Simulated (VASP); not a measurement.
# WAu in VASP: notebook, part 2 of 2

VASP 6.6.1. Earlier steps stand in the parts before.

## (3) Single point, B3LYP

This run uses another cell than the first one, of 24.97 Å³/atom.

The input, POSCAR:

```
WAu
1.0
    0.0000000000      2.9230358572      2.9230358572
    2.9230358572      0.0000000000      2.9230358572
    2.9230358572      2.9230358572      0.0000000000
W Au
1 1
Direct
    0.0000000000      0.0000000000      0.0000000000
    0.7500000000      0.7500000000      0.7500000000
```

The input, INCAR.step1:

```
PREC = Accurate
ENCUT = 400
EDIFF = 1E-5
ISMEAR = -1
SIGMA = 0.05
LREAL = False
LASPH = True
NELM = 120
ALGO = Normal
ISIF = 2
LWAVE = True
NBANDS = 20
GGA = PE
GGA_COMPAT = False
```

The input, INCAR.step2:

```
PREC = Accurate
ENCUT = 400
EDIFF = 1E-6
ISMEAR = -1
SIGMA = 0.05
LREAL = False
LASPH = True
NELM = 120
ALGO = Normal
ISIF = 2
LWAVE = False
LCHARG = True
GGA = B3
LHFCALC = True
AEXX = 0.2
AGGAX = 0.72
AGGAC = 0.81
ALDAC = 0.19
PRECFOCK = Normal
LELF = True
LVHAR = True
NBANDS = 20
ISTART = 1
GGA_COMPAT = False
```

The input, KPOINTS:

```
Automatic mesh
0
Gamma
  4 4 4
```

Potentials or basis: VASP PAW PBE potentials, release 64 (W_sv, Au).

Started as:

```bash
$ cat potpaw_PBE.64/W_sv/POTCAR potpaw_PBE.64/Au/POTCAR > POTCAR
$ cp INCAR.step1 INCAR
$ mpirun -np 1 vasp_std > vasp.out
$ cp INCAR.step2 INCAR
$ mpirun -np 1 vasp_std > vasp.out
```

OUTCAR:

```text
PREC = Accurate
   ENCUT = 400
   EDIFF = 1E-6
   ISMEAR = -1
   LREAL = False
   LASPH = True
   NELM = 120
   ISIF = 2
   GGA = B3
   LHFCALC = True
   AEXX = 0.2
   PRECFOCK = Normal
   ISTART = 1

 ion  position               nearest neighbor table
   1  0.000  0.000  0.000-   2 2.53   2 2.53   2 2.53   2 2.53
   2  0.750  0.750  0.750-   1 2.53   1 2.53   1 2.53   1 2.53

  LATTYP: Found a face centered cubic cell.
 ALAT       =     5.8460717144

  Lattice vectors:

 A1 = (   0.0000000000,   2.9230358572,   2.9230358572)
 A2 = (   2.9230358572,   0.0000000000,   2.9230358572)
 A3 = (   2.9230358572,   2.9230358572,   0.0000000000)

Analysis of symmetry for initial positions (statically):
=====================================================================
 Subroutine PRICEL returns:
 Original cell was already a primitive cell.

 Routine SETGRP: Setting up the symmetry group for a
 face centered cubic supercell.

 Subroutine GETGRP returns: Found 24 space group operations
 (whereof 24 operations were pure point group operations)
 out of a pool of 48 trial point group operations.

The static configuration has the point symmetry T_d .

Analysis of symmetry for dynamics (positions and initial velocities):
=====================================================================
 Subroutine PRICEL returns:
 Original cell was already a primitive cell.

 Routine SETGRP: Setting up the symmetry group for a
 face centered cubic supercell.

 Subroutine GETGRP returns: Found 24 space group operations
 (whereof 24 operations were pure point group operations)
 out of a pool of 48 trial point group operations.

The dynamic configuration has the point symmetry T_d .
[... 99 lines left out ...]
   IALGO  =     38    algorithm
   IMIX   =      1    mixing-type and parameters
     AMIX     =   0.40;   BMIX     =  1.00
     AMIX_MAG =   1.60;   BMIX_MAG =  1.00
  volume/ion in A,a.u.               =      24.97       168.54
  Fermi-wavevector in a.u.,A,eV,Ry     =   1.299802  2.456271 22.986859  1.689486
  Thomas-Fermi vector in A             =   2.431043
   LORBIT       =      0    0 simple, 1 ext, 2 COOP (PROOUT), +10 PAW based schemes
   GGA     = B3    functional components
   LHFCALC =     T    Hartree Fock is set to
   PRECFOCK=normal    Normal, Fast or Accurate (Low or Medium for compatibility)
   ENCUT4O =  -1.0   cutoff for four orbital integrals eV
   NKREDX  =     1    reduce k-point grid by
   NKREDY  =     1    reduce k-point grid by
   NKREDZ  =     1    reduce k-point grid by
   AEXX    =    0.2000 exact exchange contribution
   HFSCREEN=    0.0000 screening length (either q_TF or 0.3 A-1)
   HFSCREENC=   0.0000 screening length for correlation (either q_TF or 0.3 A-1)
   ENCUTFOCK=  -1.0 apply spherical cutoff to Coloumb kernel
   IVDW    =     0    specifies the selected vdW correction
   LEPSILON=     F    determine dielectric tensor
   LRPA    =     F    only Hartree local field effects (RPA)
 non-spin polarized calculation
  energy-cutoff  :      400.00
  volume of cell :       49.95
 maximum number of plane-waves:       934
 NGX is ok and might be reduce to    28

 number of electron      24.9999998 magnetization

 Free energy of the ion-electron system (eV)
  ---------------------------------------------------
  ext. energy  EPLUGINS =         0.00000000
  ---------------------------------------------------
  free energy    TOTEN  =       -12.97219429 eV

  energy without entropy =      -12.95517689  energy(sigma->0) =      -12.96368559

 E-fermi :   5.7319     XC(G=0):  -8.3579

 val. band max:        5.3216751464   @ k =   0.5000   0.2500   0.0000
 cond. band min:       5.8122734235   @ k =   0.5000   0.2500   0.0000
 fundamental gap:      0.4905982770
 Fermi energy:         5.7319077655

 k-point     1 :       0.0000    0.0000    0.0000
  band No.  band energies     occupation
      1     -71.9208      2.00000
      2     -35.1372      2.00000
      3     -35.1372      2.00000
      4     -35.1372      2.00000
      5      -2.7706      2.00000
      6      -1.2027      2.00000
[... 173 lines left out ...]
     19      19.0166      0.00000
     20      19.0511      0.00000

------------------------ aborting loop because EDIFF is reached ----------------------------------------

  FORCE on cell =-STRESS in cart. coord.  units (eV):
  Direction    XX          YY          ZZ          XY          YZ          ZX
  --------------------------------------------------------------------------------------
  -------------------------------------------------------------------------------------
  Total        0.1397626      0.1397626      0.1397626     -0.0000000      0.0000000     -0.0000000
  in kB        4.4830043      4.4830043      4.4830043     -0.0000000      0.0000000     -0.0000000
  external PRESSURE =       4.4830043 kB  Pullay stress =       0.0000000 kB

 VOLUME and BASIS-vectors are now :
 -----------------------------------------------------------------------------
  energy-cutoff  :      400.00
  volume of cell :       49.95
      direct lattice vectors                 reciprocal lattice vectors
     0.000000000  2.923035857  2.923035857    -0.171055035  0.171055035  0.171055035
     2.923035857  0.000000000  2.923035857     0.171055035 -0.171055035  0.171055035
     2.923035857  2.923035857  0.000000000     0.171055035  0.171055035 -0.171055035

 POSITION                                       TOTAL-FORCE (eV/Angst)
 -----------------------------------------------------------------------------------
      0.00000      0.00000      0.00000         0.000000     -0.000000      0.000000
      4.38455      4.38455      4.38455        -0.000000      0.000000     -0.000000
 -----------------------------------------------------------------------------------
    total drift:                               -0.000004     -0.000008     -0.000009

  FREE ENERGIE OF THE ION-ELECTRON SYSTEM (eV)
  ---------------------------------------------------
  free  energy   TOTEN  =       -12.9721942902 eV

  energy  without entropy=      -12.9551768856  energy(sigma->0) =      -12.96368559
```

OSZICAR.step1:

```text
N       E                     dE             d eps       ncg     rms          rms(c)
DAV:   1     0.166084594751E+03    0.16608E+03   -0.11178E+04   320   0.102E+03
DAV:   2    -0.890826258724E+01   -0.17499E+03   -0.16948E+03   368   0.300E+02
DAV:   3    -0.135702743747E+02   -0.46620E+01   -0.46219E+01   364   0.496E+01
DAV:   4    -0.136145101787E+02   -0.44236E-01   -0.44228E-01   344   0.512E+00
DAV:   5    -0.136153526231E+02   -0.84244E-03   -0.84244E-03   368   0.693E-01    0.142E+01
DAV:   6    -0.123873082964E+02    0.12280E+01   -0.31332E+00   336   0.140E+01    0.561E+00
DAV:   7    -0.123005661471E+02    0.86742E-01   -0.77452E-01   348   0.517E+00    0.183E+00
DAV:   8    -0.122569417021E+02    0.43624E-01   -0.10195E-01   324   0.276E+00    0.135E+00
DAV:   9    -0.122505418734E+02    0.63998E-02   -0.90734E-03   332   0.758E-01    0.986E-02
DAV:  10    -0.122504655382E+02    0.76335E-04   -0.45633E-04   348   0.186E-01    0.482E-02
DAV:  11    -0.122504776530E+02   -0.12115E-04   -0.25433E-05   316   0.377E-02    0.585E-03
DAV:  12    -0.122504778544E+02   -0.20138E-06   -0.83819E-07   160   0.875E-03
   1 F= -.12250478E+02 E0= -.12221194E+02  d E =-.585681E-01
```

Wall time 8.9 min (1 thread of Intel Xeon (Emerald Rapids), shared host); peak memory 0.19 GiB.

What came out:

* Free energy: -12.9722 eV
* Pressure: 0.4 GPa
* Band gap on the k mesh: zero (an odd number of electrons rules out a gap without spin polarisation)

Caveat: the k points lie up to 0.47 Å⁻¹ apart, too coarse for converged energies and pressures of a metal; the PAW data sets were made with another functional, which shifts forces and pressure a little; spin-orbit coupling is left out, which moves the levels of the heavy elements.

The gap in the log of VASP goes by the Fermi energy; the results here count the filled bands.